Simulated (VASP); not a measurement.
# Sn3O (P6_322) in VASP: single point with PBEsol

Aim: the single point of Sn3O with PBEsol.

Everything below comes from runs of VASP 6.6.1. Logs are shortened: lines on timing, memory, paths and dates and some standing lists are left out, and cuts for length are marked.

## Step 1: The cell of the first run

The structure is hexagonal, space group P6_322 (No. 182). The conventional cell has a = 5.810 Å, b = 5.810 Å, c = 6.045 Å, α = 90.00°, β = 90.00°, γ = 120.00°. Sn (site symmetry 2) has 2 O at 2.46 Å within 3.2 Å. Within 3.2 Å of O (site symmetry 32) lie 6 Sn at 2.46 Å.

## Step 2: Single point, PBEsol (volume scaled by 1.02, then relaxed in part)

File INCAR:

```
SYSTEM = Sn3O
PREC = Accurate
ENCUT = 520
EDIFF = 1E-7
ISMEAR = -1
SIGMA = 0.15
LREAL = .FALSE.
LASPH = .TRUE.
NELM = 80
ALGO = Normal
ISIF = 2
LWAVE = .FALSE.
LCHARG = .TRUE.
GGA = PS
LELF = .TRUE.
LVHAR = .TRUE.
NBANDS = 58
```

File KPOINTS:

```
regular mesh
0
G
  6 6 6
  0 0 0
```

File POSCAR:

```
Sn3O
1.0
    5.8095335176      0.0000000000      0.0000000000
   -2.9047667588      5.0312036104      0.0000000000
    0.0000000000      0.0000000000      6.0447020981
Sn O
6 2
Direct
    0.3316478537      0.0000000000      0.0000000000
    0.3316478537      0.3316478537      0.5000000000
    0.0000000000      0.3316478537      0.0000000000
    0.6683521463      0.0000000000      0.5000000000
    0.6683521463      0.6683521463      0.0000000000
    0.0000000000      0.6683521463      0.5000000000
    0.3333333333      0.6666666667      0.2500000000
    0.6666666667      0.3333333333      0.7500000000
```

Potentials or basis: VASP PAW PBE potentials, release 64 (Sn_d, O).

Run with:

```
> cat potpaw_PBE.64/Sn_d/POTCAR potpaw_PBE.64/O/POTCAR > POTCAR
> mpirun -np 1 vasp_std > vasp.out
```

OUTCAR:

```text
SYSTEM = Sn3O
   PREC = Accurate
   ENCUT = 520
   EDIFF = 1E-7
   ISMEAR = -1
   LREAL = .FALSE.
   LASPH = .TRUE.
   NELM = 80
   ISIF = 2
   GGA = PS

 ion  position               nearest neighbor table
   1  0.332  0.000  0.000-   7 2.46   8 2.46   3 3.34   5 3.34   5 3.36   3 3.36   3 3.36   5 3.36
                             2 3.58   6 3.58   2 3.58   6 3.58   4 3.60   4 3.60
   2  0.332  0.332  0.500-   8 2.46   7 2.46   4 3.34   6 3.34   4 3.36   6 3.36   6 3.36   4 3.36
                             3 3.58   3 3.58   1 3.58   1 3.58   5 3.60   5 3.60
   3  0.000  0.332  0.000-   8 2.46   7 2.46   1 3.34   5 3.34   1 3.36   5 3.36   5 3.36   1 3.36
                             2 3.58   2 3.58   4 3.58   4 3.58   6 3.60   6 3.60
   4  0.668  0.000  0.500-   8 2.46   7 2.46   2 3.34   6 3.34   2 3.36   6 3.36   2 3.36   6 3.36
                             3 3.58   5 3.58   5 3.58   3 3.58   1 3.60   1 3.60
   5  0.668  0.668  0.000-   7 2.46   8 2.46   1 3.34   3 3.34   1 3.36   3 3.36   3 3.36   1 3.36
                             6 3.58   6 3.58   4 3.58   4 3.58   2 3.60   2 3.60
   6  0.000  0.668  0.500-   7 2.46   8 2.46   4 3.34   2 3.34   4 3.36   2 3.36   2 3.36   4 3.36
                             5 3.58   5 3.58   1 3.58   1 3.58   3 3.60   3 3.60
   7  0.333  0.667  0.250-   6 2.46   1 2.46   4 2.46   3 2.46   5 2.46   2 2.46
   8  0.667  0.333  0.750-   3 2.46   4 2.46   1 2.46   6 2.46   2 2.46   5 2.46

  LATTYP: Found a hexagonal cell.
 ALAT       =     5.8095335176
 C/A-ratio  =     1.0404797700

  Lattice vectors:

 A1 = (   5.8095335176,   0.0000000000,   0.0000000000)
 A2 = (  -2.9047667588,   5.0312036104,   0.0000000000)
 A3 = (   0.0000000000,   0.0000000000,   6.0447020981)

Analysis of symmetry for initial positions (statically):
=====================================================================
 Subroutine PRICEL returns:
 Original cell was already a primitive cell.

 Routine SETGRP: Setting up the symmetry group for a
 hexagonal supercell.

 Subroutine GETGRP returns: Found 12 space group operations
 (whereof  6 operations were pure point group operations)
 out of a pool of 24 trial point group operations.

The static configuration has the point symmetry D_3 .
 The point group associated with its full space group is D_6 .

Analysis of symmetry for dynamics (positions and initial velocities):
=====================================================================
 Subroutine PRICEL returns:
 Original cell was already a primitive cell.

 Routine SETGRP: Setting up the symmetry group for a
 hexagonal supercell.

 Subroutine GETGRP returns: Found 12 space group operations
 (whereof  6 operations were pure point group operations)
 out of a pool of 24 trial point group operations.

The dynamic configuration has the point symmetry D_3 .
 The point group associated with its full space group is D_6 .

 Subroutine INISYM returns: Found 12 space group operations
 (whereof  6 operations are pure point group operations),
 and found     1 'primitive' translations

----------------------------------------------------------------------------------------

                                     Primitive cell

  volume of cell :     176.6803

  direct lattice vectors                    reciprocal lattice vectors
     5.809533518  0.000000000  0.000000000     0.172130860  0.099379798  0.000000000
    -2.904766759  5.031203610  0.000000000     0.000000000  0.198759597  0.000000000
     0.000000000  0.000000000  6.044702098     0.000000000  0.000000000  0.165434125

  length of vectors
     5.809533518  5.809533518  6.044702098     0.198759597  0.198759597  0.165434125

  position of ions in fractional coordinates (direct lattice)
     0.331647854  0.000000000  0.000000000
     0.331647854  0.331647854  0.500000000
     0.000000000  0.331647854  0.000000000
     0.668352146  0.000000000  0.500000000
     0.668352146  0.668352146  0.000000000
     0.000000000  0.668352146  0.500000000
     0.333333333  0.666666667  0.250000000
     0.666666667  0.333333333  0.750000000

  ion indices of the primitive-cell ions
   primitive index   ion index
                 1           1
                 2           2
                 3           3
                 4           4
                 5           5
                 6           6
                 7           7
                 8           8

----------------------------------------------------------------------------------------

 KPOINTS: regular mesh

Automatic generation of k-mesh.
 Grid dimensions read from file:
 generate k-points for:    6    6    6

 Generating k-lattice:

  Cartesian coordinates                     Fractional coordinates (reciprocal lattice)
     0.028688477  0.016563300  0.000000000     0.166666667  0.000000000  0.000000000
     0.000000000  0.033126599  0.000000000     0.000000000  0.166666667  0.000000000
     0.000000000  0.000000000  0.027572354     0.000000000  0.000000000  0.166666667

  Length of vectors
     0.033126599  0.033126599  0.027572354

  Shift w.r.t. Gamma in fractional coordinates (k-lattice)
     0.000000000  0.000000000  0.000000000

 Subroutine IBZKPT returns following result:
 ===========================================

 Found     28 irreducible k-points:

 Following reciprocal coordinates:
            Coordinates               Weight
  0.000000  0.000000  0.000000      1.000000
  0.166667 -0.000000  0.000000      6.000000
  0.333333  0.000000  0.000000      6.000000
  0.500000 -0.000000  0.000000      3.000000
  0.166667  0.166667  0.000000      6.000000
  0.333333  0.166667  0.000000     12.000000
[... 16 lines left out ...]
  0.166667 -0.000000  0.500000      6.000000
  0.333333  0.000000  0.500000      6.000000
 [... further k-points ...]
   k-points           NKPTS =     28   k-points in BZ     NKDIM =     28   number of bands    NBANDS=     58
   number of dos      NEDOS =    301   number of ions     NIONS =      8
   total plane-waves  NPLWV = 110592
   dimension x,y,z NGX =    48 NGY =   48 NGZ =   48
   dimension x,y,z NGXF=    96 NGYF=   96 NGZF=   96
   ions per type =               6   2
   NGX,Y,Z   is equivalent  to a cutoff of  13.74, 13.74, 13.20 a.u.
   NGXF,Y,Z  is equivalent  to a cutoff of  27.47, 27.47, 26.40 a.u.
 SYSTEM =  Sn3O
   PREC   = accura    normal or accurate (medium, high low for compatibility)
   ISTART =      0    job   : 0-new  1-cont  2-samecut
   ICHARG =      2    charge: 1-file 2-atom 10-const
   ISPIN  =      1    spin polarized calculation?
   LNONCOLLINEAR =      F non collinear calculations
   LSORBIT =      F    spin-orbit coupling
   LASPH  =      T    aspherical Exc in radial PAW
   ENCUT  =  520.0 eV  38.22 Ry    6.18 a.u.  10.80 10.80 11.24*2*pi/ulx,y,z
   NELM   =     80;   NELMIN=  2; NELMDL= -5     # of ELM steps
   EDIFF  = 0.1E-06   stopping-criterion for ELM
   LREAL  =      F    real-space projection
   EDIFFG = 0.1E-05   stopping-criterion for IOM
   NSW    =      0    number of steps for IOM
   IBRION =     -1    ionic relax: 0-MD 1-quasi-New 2-CG
   NFREE  =      0    steps in history (QN), initial steepest desc. (CG)
   ISIF   =      2    stress and relaxation
   ISYM   =      2    0-nonsym 1-usesym 2-fastsym
   POTIM  = 0.5000    time-step for ionic-motion
   TEBEG  =    0.0;   TEEND  =   0.0 temperature during run
   PSTRESS=    0.0 pullay stress
   NELECT =      96.0000    total number of electrons
   NUPDOWN=      -1.0000    fix difference up-down
   EMIN   =  10.00;   EMAX   =-10.00  energy-range for DOS
   EFERMI =   0.00;   METHOD = LEGACY
   ISMEAR =    -1;   SIGMA  =   0.15  broadening in eV -4-tet -1-fermi 0-gaus
   EFERMI_NEDOS =   21; number of points for ismear=-14 and -15
   IALGO  =     38    algorithm
   IMIX   =      4    mixing-type and parameters
     AMIX     =   0.40;   BMIX     =  1.00
     AMIX_MAG =   1.60;   BMIX_MAG =  1.00
  volume/ion in A,a.u.               =      22.09       149.04
  Fermi-wavevector in a.u.,A,eV,Ry     =   1.335885  2.524457 24.280820  1.784590
  Thomas-Fermi vector in A             =   2.464555
   LORBIT       =      0    0 simple, 1 ext, 2 COOP (PROOUT), +10 PAW based schemes
   GGA     = PS    functional components
   LHFCALC =     F    Hartree Fock is set to
   AEXX    =    0.0000 exact exchange contribution
   IVDW    =     0    specifies the selected vdW correction
   LEPSILON=     F    determine dielectric tensor
   LRPA    =     F    only Hartree local field effects (RPA)
 non-spin polarized calculation
  energy-cutoff  :      520.00
  volume of cell :      176.68
 maximum number of plane-waves:      4799
 NGX is ok and might be reduce to    48
   NGX = 21   NGY = 21   NGZ = 23

 number of electron      96.0000002 magnetization

 Free energy of the ion-electron system (eV)
  ---------------------------------------------------
  ext. energy  EPLUGINS =         0.00000000
  ---------------------------------------------------
  free energy    TOTEN  =       -38.34264973 eV

  energy without entropy =      -38.03682620  energy(sigma->0) =      -38.18973796

 E-fermi :   7.7422     XC(G=0): -10.6342

 val. band max:        7.7352389817   @ k =   0.1667   0.1667   0.3333
 cond. band min:       7.7648619800   @ k =   0.1667  -0.0000   0.3333
 fundamental gap:      0.0296229983
 Fermi energy:         7.7421701715

 k-point     1 :       0.0000    0.0000    0.0000
  band No.  band energies     occupation
      1     -13.9370      2.00000
      2     -13.8714      2.00000
      3     -13.7858      2.00000
      4     -13.7728      2.00000
      5     -13.7728      2.00000
      6     -13.7701      2.00000
[... 50 lines left out ...]
     57      10.9159      0.00000
     58      13.7455      0.00000

 k-point     2 :       0.1667   -0.0000    0.0000
  band No.  band energies     occupation
      1     -13.9343      2.00000
      2     -13.8776      2.00000
      3     -13.7859      2.00000
      4     -13.7714      2.00000
      5     -13.7674      2.00000
      6     -13.7596      2.00000
[... 50 lines left out ...]
     57      10.9885      0.00000
     58      12.8421      0.00000

 k-point     3 :       0.3333    0.0000    0.0000
  band No.  band energies     occupation
      1     -13.9274      2.00000
      2     -13.8957      2.00000
      3     -13.7883      2.00000
      4     -13.7807      2.00000
      5     -13.7793      2.00000
      6     -13.7726      2.00000
[... 1216 lines left out ...]
      3     -13.7815      2.00000
      4     -13.7815      2.00000
      5     -13.7725      2.00000
      6     -13.7725      2.00000
[... 50 lines left out ...]
     57      11.8635      0.00000
     58      11.8635      0.00000

 k-point    24 :       0.3333    0.0000    0.5000
  band No.  band energies     occupation
      1     -13.9046      2.00000
      2     -13.9046      2.00000
      3     -13.8011      2.00000
      4     -13.8011      2.00000
      5     -13.7695      2.00000
      6     -13.7695      2.00000
[... 50 lines left out ...]
     57      11.7412      0.00000
     58      11.7412      0.00000

 [... further k-points ...]
[... 5 lines left out ...]
  --------------------------------------------------------------------------------------
  -------------------------------------------------------------------------------------
  Total       -1.3184179     -1.3184179     -1.2979961      0.0000000      0.0000000      0.0000000
  in kB      -11.9557164    -11.9557164    -11.7705272      0.0000000      0.0000000      0.0000000
  external PRESSURE =     -11.8939867 kB  Pullay stress =       0.0000000 kB

 VOLUME and BASIS-vectors are now :
 -----------------------------------------------------------------------------
  energy-cutoff  :      520.00
  volume of cell :      176.68
      direct lattice vectors                 reciprocal lattice vectors
     5.809533518  0.000000000  0.000000000     0.172130860  0.099379798  0.000000000
    -2.904766759  5.031203610  0.000000000     0.000000000  0.198759597  0.000000000
     0.000000000  0.000000000  6.044702098     0.000000000  0.000000000  0.165434125

 POSITION                                       TOTAL-FORCE (eV/Angst)
 -----------------------------------------------------------------------------------
      1.92672      0.00000      0.00000        -0.007055      0.000000     -0.000000
      0.96336      1.66859      3.02235        -0.003527     -0.006110     -0.000000
     -0.96336      1.66859      0.00000         0.003527     -0.006110     -0.000000
      3.88281      0.00000      3.02235         0.007055      0.000000     -0.000000
      1.94141      3.36262      0.00000         0.003527      0.006110     -0.000000
     -1.94141      3.36262      3.02235        -0.003527      0.006110     -0.000000
     -0.00000      3.35414      1.51118        -0.000000      0.000000     -0.000000
      2.90477      1.67707      4.53353        -0.000000      0.000000      0.000000
 -----------------------------------------------------------------------------------
    total drift:                               -0.000001      0.000000     -0.000000

  FREE ENERGIE OF THE ION-ELECTRON SYSTEM (eV)
  ---------------------------------------------------
  free  energy   TOTEN  =       -38.3426497324 eV

  energy  without entropy=      -38.0368261955  energy(sigma->0) =      -38.18973796
```

It took 13 min on 1 thread of Intel Xeon 8259CL, shared host; peak memory 0.44 GiB.

What came out:

| Quantity | Value |
| --- | --- |
| Free energy | -38.3426 eV |
| Pressure | -1.2 GPa |
| Largest force | 0.007 eV/Å |
| Band gap on the k mesh | zero (band 48 reaches 8.42 eV, above the bottom of band 49 at 7.12 eV) |

Forces in eV/Å, atoms in the order of the input:
```
Sn  -0.007  0.000  0.000
Sn  -0.004 -0.006  0.000
Sn   0.004 -0.006  0.000
Sn   0.007  0.000  0.000
Sn   0.004  0.006  0.000
Sn  -0.004  0.006  0.000
O    0.000  0.000  0.000
O    0.000  0.000  0.000
```

Levels at points of the mesh, in eV from the Fermi level:
```
           k point  band 46  band 47  band 48  band 49  band 50  band 51
(0.00, 0.00, 0.00)    -2.25    -1.00    -1.00    -0.50    -0.50    -0.05
(0.50, 0.00, 0.00)    -1.52    -1.10    -0.03     0.11     0.95     1.17
(0.00, 0.00, 0.50)    -1.00    -0.86    -0.86    -0.62    -0.62     0.44
(0.50, 0.00, 0.50)    -1.87     0.58     0.58     1.46     1.46     1.71
```

Caveat: the PAW data sets were made with another functional, which shifts forces and pressure a little; spin-orbit coupling is left out, which moves the levels of the heavy elements.
